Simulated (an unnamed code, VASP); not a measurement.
**Sb in VASP and in the unnamed code**

```
Sb
1.0
     4.05861    0.00000    0.00000
    -2.02930    3.51486    0.00000
     0.00000    0.00000   27.10000
Sb
2
Direct
  0.33333 0.66667 0.25825
  0.66667 0.33333 0.31924
```

Alike in both runs: functional PBE; dispersion D4; k mesh 12 × 12 × 1; occupations gaussian, width 0.03 eV; no spin polarisation.

The unnamed code relaxed the structure, and its values are those at the end. VASP's run is a single point on that final structure, the one shown.

|  | VASP | unnamed code |
| --- | --- | --- |
| version | VASP 6.6.1 | unnamed code |
| potentials or method | VASP PAW PBE potentials, release 64 (Sb_d_GW) | scalar-relativistic, plane waves, PAW |
| plane-wave cutoff (eV) | 400 | 420 |
| valence electrons in the cell | 30 | 30 |

```csv
,VASP,unnamed code,unnamed code less VASP
gap on the k mesh at the Fermi level (eV),1.16,1.16,-0.002
least direct gap on the mesh (eV),1.68,1.68,+0.002
```

The unnamed code's warnings: slab cell height set, structure snapped to symmetry.

Neither program's run includes spin-orbit coupling.

Cost of the runs:

- unnamed code: 19 s of wall time on 2 threads of an AMD EPYC 7R13 (Zen 3), started by `dft run input.yaml --threads 2 --pin off --max-ram 32768MiB --backend cpu --events-out ev --progress --plain --runs-dir out`.

Each time is that of a single run on a host shared with other jobs, which can slow it. The unnamed code's time covers its whole relaxation, of 5 steps. The unnamed code was a development build. These times show the scale of the cost.
